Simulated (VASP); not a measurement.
NiSO, a slab with vacuum:

```
CELL_PARAMETERS angstrom
3.41441 0.00000 0.00000
-1.70720 2.95697 0.00000
0.00000 0.00000 29.09659
ATOMIC_POSITIONS crystal
Ni 0.33333 0.66667 0.30940
O 0.66667 0.33333 0.33838
S 0.66667 0.33333 0.28017
```

Base run:

```yaml
Program: VASP 6.6.1
Functional: r2SCAN
Potentials_or_basis: VASP PAW PBE potentials, release 64 (Ni, O, S)
Cutoff: 520 eV
k_mesh: 12 × 12 × 1
Occupations: fermi-dirac, width 0.02 eV
Spin: no spin polarisation
```

Its results: band gap on the k mesh 0.29 eV (least direct gap 0.77 eV); largest force 0.021 eV/Å.

Task: The run is repeated on the same cell with these changes: functional from r2SCAN to PBE. What comes out?

Result: Band gap on the k mesh 0.41 eV (least direct gap 0.79 eV); largest force 0.393 eV/Å.

Caveats: the PAW data sets were made with another functional, which shifts forces and pressure a little (at least some runs).

A k mesh can miss the band edges.

Wall-clock times with 3 atoms in the input: PBE single point, 3.6 min; r2SCAN single point, 9.1 min. They ran on one MPI rank of Intel Xeon Platinum 8488C (Sapphire Rapids). The times give a sense of scale, and aren't a controlled comparison. The hosts were shared with other jobs, which can slow a run.
